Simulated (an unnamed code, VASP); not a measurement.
# ZnCd5O6 in VASP and in the unnamed code

```
Zn Cd O
1.0
     3.38535   -0.00038    0.00011
    -0.00040    3.37718    0.00140
     0.00128    0.00912   13.88141
Zn Cd O
1 5 6
Direct
  0.57541 0.49995 0.49998
  0.00280 0.99996 0.00004
  0.50383 0.50005 0.17185
  0.01225 0.00013 0.34056
  0.01168 0.99989 0.65945
  0.50345 0.49995 0.82818
  0.00207 0.00005 0.17086
  0.49193 0.50018 0.34637
  0.90104 0.00002 0.49999
  0.49143 0.49984 0.65357
  0.00166 0.99998 0.82915
  0.50244 0.50001 0.99999
```

Change from the starting cell: cell x1, atoms moved at random (sigma 0.05 Å) and cell strained at random (1.5 %), then relaxed without symmetry.

Alike in both runs: functional PBE; k mesh 6 × 6 × 2; occupations gaussian, width 0.2 eV; no spin polarisation.

The unnamed code relaxed the structure, and its values are those at the end. VASP's run is a single point on that final structure, the one shown.

```csv
,VASP,unnamed code
version,VASP 6.6.1,unnamed code
potentials or method,"VASP PAW PBE potentials, release 64 (Zn, Cd, O)","scalar-relativistic, plane waves, PAW"
plane-wave cutoff (eV),520,420
valence electrons in the cell,108,148
```

|  | VASP | unnamed code | unnamed code less VASP |
| --- | --- | --- | --- |
| gap on the k mesh at the Fermi level (eV) | none | none | - |
| pressure (GPa) | 1.2 | 0.0 | -1.24 |
| rms of the force components (eV/Å) | 0.015 | 0.005 | -0.0104 |

A gap of «none» marks a metal or a gap that the smearing closes. VASP's potentials hold 108 valence electrons a cell and the unnamed code's 148, so a difference there can come from the potentials and not from the codes.

How long it took:

|  | VASP | unnamed code |
| --- | --- | --- |
| wall time | not given | 60 s |
| run on | 1 core | 4 threads |
| processor | virtual AMD Turin | Intel Xeon 6975P-C (Granite Rapids) |
| launch command | `mpirun -np 1 vasp_std > vasp.out` | `dft run input.yaml --threads 4 --pin off --max-ram 8192MiB --backend cpu --events-out ev --progress --plain --runs-dir out` |

Each run was timed once on a host shared with other jobs, which can slow it. The unnamed code's time covers its whole relaxation, of 7 steps. The unnamed code was a development build.
